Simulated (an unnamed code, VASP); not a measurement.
# MgS in VASP and in the unnamed code

```
Mg S
1.0
     0.00000    2.83000    2.83000
     2.83000    0.00000    2.83000
     2.83000    2.83000    0.00000
Mg S
1 1
Direct
  0.00000 0.00000 0.00000
  0.25000 0.25000 0.25000
```

Alike in both runs: task single point; functional PBEsol; k mesh 6 × 6 × 6; occupations gaussian, width 0.1 eV; no spin polarisation.

```csv
,VASP,unnamed code
version,VASP 6.6.1,unnamed code
potentials or method,"VASP PAW PBE potentials, release 64 (Mg, S)","scalar-relativistic, plane waves, PAW"
plane-wave cutoff (eV),600,420
valence electrons in the cell,8,16
```

```csv
,VASP,unnamed code,unnamed code less VASP
gap on the k mesh at the Fermi level (eV),3.30,3.30,-0.002
least direct gap on the mesh (eV),3.30,3.30,-0.002
pressure (GPa),-0.3,-0.3,+0.07
```

VASP's potentials were made for PBE, not for PBEsol, and the unnamed code warns of the same on its side. The functional is the same, so the differences come from potentials, cutoffs and numerics. VASP's potentials hold 8 valence electrons a cell and the unnamed code's 16, so a difference there can come from the potentials and not from the codes.

Time and hardware:

|  | VASP | unnamed code |
| --- | --- | --- |
| wall time | not given | 0.59 s |
| run on | 1 core | 4 threads |
| processor | Intel Xeon 8259CL | AMD EPYC 7R43 (Zen 3) |
| launch command | `mpirun -np 1 vasp_std > vasp.out` | `dft run input.yaml --threads 4 --pin off --max-ram 10240MiB --backend cpu --events-out ev --progress --plain --runs-dir out` |

Each run was timed once on a host shared with other jobs, which can slow it. A run may also have computed things that aren't shown. The unnamed code was a development build. These times show the scale of the cost.
